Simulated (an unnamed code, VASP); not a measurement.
**Au: VASP beside the unnamed code**

```xyz
2
Lattice="1.4678 -2.6582 0.0000 1.4678 2.6582 0.0000 0.0000 0.0000 5.2846" Properties=species:S:1:pos:R:3 pbc="T T T"
Au    1.4678   -0.8789    1.3212
Au    1.4678    0.8789    3.9635
```

Change from the starting cell: strain +0.040 along x and y, +0.080 along z, atoms carried along.

Alike in both runs: task single point; functional PBEsol; k mesh 20 × 20 × 10; occupations gaussian, width 0.15 eV; no spin polarisation.

|  | VASP | unnamed code |
| --- | --- | --- |
| version | VASP 6.6.1 | unnamed code |
| potentials or method | VASP PAW PBE potentials, release 64 (Au) | scalar-relativistic, plane waves, PAW |
| plane-wave cutoff (eV) | 520 | 420 |
| valence electrons in the cell | 22 | 38 |

```tsv
	VASP	unnamed code	unnamed code less VASP
gap on the k mesh at the Fermi level (eV)	none	none	-
pressure (GPa)	-18.4	-18.3	+0.10
traceless stress, the component that is largest in VASP (GPa)	-0.56	-0.57	-0.010
rms of the force components (eV/Å)	0.010	0.010	-0.0002
```

VASP's potentials were made for PBE, not for PBEsol. Atom by atom the forces differ by 0.000 eV/Å (rms over components). A gap of «none» marks a metal or a gap that the smearing closes. The functional is the same, so the differences come from potentials, cutoffs and numerics. VASP's potentials hold 22 valence electrons a cell and the unnamed code's 38, so a difference there can come from the potentials and not from the codes.

Neither program's run includes spin-orbit coupling.

How long it took:

|  | VASP | unnamed code |
| --- | --- | --- |
| wall time | not given | 11 s |
| run on | 1 core | 1 thread |
| processor | virtual AMD Turin | Intel Xeon 6975P-C (Granite Rapids) |
| launch command | `mpirun -np 1 vasp_std > vasp.out` | `dft run input.yaml --threads 1 --pin off --max-ram 2560MiB --backend cpu --events-out ev --progress --plain --runs-dir out` |

Each run was timed once on a host shared with other jobs, which can slow it. A time includes anything else that the run computed. The unnamed code was a development build. These times show the scale of the cost.
